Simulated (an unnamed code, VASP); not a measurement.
Cd3Mo: VASP beside the unnamed code

```
Cd Mo
1.0
     6.31530    0.00000    0.00000
    -3.15765    5.46921    0.00000
     0.00000    0.00000    5.06900
Cd Mo
6 2
Cartesian
  3.1576 3.6425 1.2672
  -1.5757 4.5558 3.8017
  1.5820 0.9134 1.2672
  0.0000 1.8267 3.8017
  4.7333 0.9134 1.2672
  1.5757 4.5558 3.8017
  0.0000 3.6461 1.2672
  3.1576 1.8231 3.8017
```

Alike in both runs: task single point; functional PBE; k mesh 3 × 3 × 4; occupations gaussian, width 0.1 eV; no spin polarisation.

```csv
,VASP,unnamed code
version,VASP 6.6.1,unnamed code
potentials or method,"VASP PAW PBE potentials, release 64 (Cd, Mo_sv)","scalar-relativistic, plane waves, PAW"
plane-wave cutoff (eV),500,420
valence electrons in the cell,100,148
```

|  | VASP | unnamed code | unnamed code less VASP |
| --- | --- | --- | --- |
| gap on the k mesh at the Fermi level (eV) | none | none | - |
| pressure (GPa) | -8.7 | -9.0 | -0.34 |
| traceless stress, the component that is largest in VASP (GPa) | 1.85 | 1.82 | -0.034 |
| rms of the force components (eV/Å) | 0.253 | 0.254 | +0.0003 |

Atom by atom the forces differ by 0.000 eV/Å (rms over components). A gap of «none» marks a metal or a gap that the smearing closes. With one functional, cell and mesh, what is left measures potentials, basis and numerics. VASP's potentials hold 100 valence electrons a cell and the unnamed code's 148, so a difference there can come from the potentials and not from the codes.

The k mesh is coarse, so the values compare programs but aren't converged.

How long it took:

|  | VASP | unnamed code |
| --- | --- | --- |
| wall time | not given | 6.4 s |
| run on | 1 core | 1 thread |
| processor | Intel Xeon Platinum 8259CL (Skylake/Cascade Lake) | Arm Neoverse V2 |
| launch command | `mpirun -np 1 vasp_std > vasp.out` | `dft run input.yaml --threads 1 --pin off --max-ram 2560MiB --backend cpu --events-out ev --progress --plain --runs-dir out` |

Each run was timed once on a shared host, so it is rough. A run may also have computed things that aren't shown. The unnamed code was a development build.
